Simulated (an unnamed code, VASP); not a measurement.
# Two plane-wave programs on TiAl3

File INCAR:

```
PREC = Accurate ; ENCUT = 520
EDIFF = 1E-7 ; ISMEAR = 0
SIGMA = 0.1 ; LREAL = False
LASPH = True ; NELM = 80
ALGO = Fast ; ISIF = 2
LWAVE = False ; LCHARG = False
GGA = PE ; NBANDS = 18
```

Contents of KPOINTS:

```
Automatic mesh
0
Gamma
  12 12 14
```

POSCAR

```
TiAl3
1.0
   -1.8837535651      1.8615990953      4.2156598731
    1.8560148313     -1.8275249717      4.1880634913
    1.8824157904      1.8261871970     -4.2004474632
Ti Al
1 3
Direct
    0.0020902513     -0.0006856271      0.0136386938
    0.4989759144      0.4941436360     -0.0184160302
    0.7473837798      0.2412407426      0.4973941801
    0.2515500545      0.7653012485      0.5073831563
```

Input for the unnamed code:

```yaml
crystal:
  lattice:
    - [-1.8837535651, 1.8615990953, 4.2156598731]
    - [1.8560148313, -1.8275249717, 4.1880634913]
    - [1.8824157904, 1.826187197, -4.2004474632]
  atoms:
    - { symbol: Ti, position: [0.0020902513, -0.0006856271, 0.0136386938] }
    - { symbol: Al, position: [0.4989759144, 0.494143636, -0.0184160302] }
    - { symbol: Al, position: [0.7473837798, 0.2412407426, 0.4973941801] }
    - { symbol: Al, position: [0.2515500545, 0.7653012485, 0.5073831563] }
basis:
  ecutwfc: 420
kpoints:
  mp_grid: { grid: [12, 12, 14] }
hamiltonian:
  xc: pbe
scf:
  occupations: { method: gaussian, width: 0.1 }
output:
  forces: true
  stress: true
  eigenvalues: true
```

Change from the starting cell: all atoms moved at random, cell strained at random.

Alike in both runs: task single point; functional PBE; k mesh 12 × 12 × 14; occupations gaussian, width 0.1 eV; no spin polarisation.

|  | VASP | unnamed code |
| --- | --- | --- |
| version | VASP 6.6.1 | unnamed code |
| potentials or method | VASP PAW PBE potentials, release 64 (Ti_sv, Al) | scalar-relativistic, plane waves, PAW |
| plane-wave cutoff (eV) | 520 | 420 |
| valence electrons in the cell | 21 | 21 |

VASP gave:

| Property | Result |
| --- | --- |
| gap on the k mesh at the Fermi level (eV) | none |
| pressure (GPa) | 12.8 |
| traceless stress, the component that is largest in VASP (GPa) | -1.85 |
| rms of the force components (eV/Å) | 0.453 |

**Question.** Which values does the unnamed code return?

**Answer.** gap on the k mesh at the Fermi level (eV): none; pressure (GPa): 12.8; traceless stress, the component that is largest in VASP (GPa): -1.84; rms of the force components (eV/Å): 0.453.

Atom by atom the forces differ by 0.000 eV/Å (rms over components). A gap of «none» marks a metal or a gap that the smearing closes.

Run times:

- unnamed code: 157 s of wall time on 1 thread (processor not recorded), started by `dft run input.yaml --threads 1 --pin off --max-ram 1331MiB --backend cpu --events-out ev --progress --plain --runs-dir out`.

Each time is that of a single run on a shared host, so it is rough. A run may also have computed things that aren't shown. The unnamed code was a development build.
